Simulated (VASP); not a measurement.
Here is a VASP 6.6.1 calculation.

File INCAR:

```
  ALGO = Normal
  EDIFF = 1E-6
  ENCUT = 600
  GGA = PE
  GGA_COMPAT = False
  ISIF = 2
  ISMEAR = 0
  LASPH = True
  LCHARG = False
  LREAL = False
  LWAVE = False
  NBANDS = 28
  NELM = 120
  PREC = Accurate
  SIGMA = 0.02
```

File KPOINTS:

```
k-points
0
Gamma
  10 10 10
```

Contents of POSCAR:

```
Cu3HS
1.0
    3.8819000000      0.0000000000      0.0000000000
    0.0000000000      3.8819000000      0.0000000000
    0.0000000000      0.0000000000      3.8819000000
S H Cu
1 1 3
Direct
    0.0000000000      0.0000000000      0.0000000000
    0.5000000000      0.5000000000      0.5000000000
    0.5000000000      0.5000000000      0.0000000000
    0.5000000000      0.0000000000      0.5000000000
    0.0000000000      0.5000000000      0.5000000000
```

Potentials or basis: VASP PAW PBE potentials, release 64 (S, H, Cu).

Run with:

```bash
$ cat potpaw_PBE.64/S/POTCAR potpaw_PBE.64/H/POTCAR potpaw_PBE.64/Cu/POTCAR > POTCAR
$ mpirun -np 1 vasp_std > vasp.out
```

What does it give for the pressure?

-5.2 GPa.

Predict the band gap on the k mesh.

0.07 eV (least direct gap 0.19 eV).

Caveat: the cell stands under tension; semilocal functionals underestimate gaps, and a narrow one can read as zero. A k mesh can miss the band edges.

The PBE single point behind this (5 atoms in its input) took 2.1 min on one MPI rank of Intel Xeon 8481C. The host was shared with other jobs, which can slow a run.
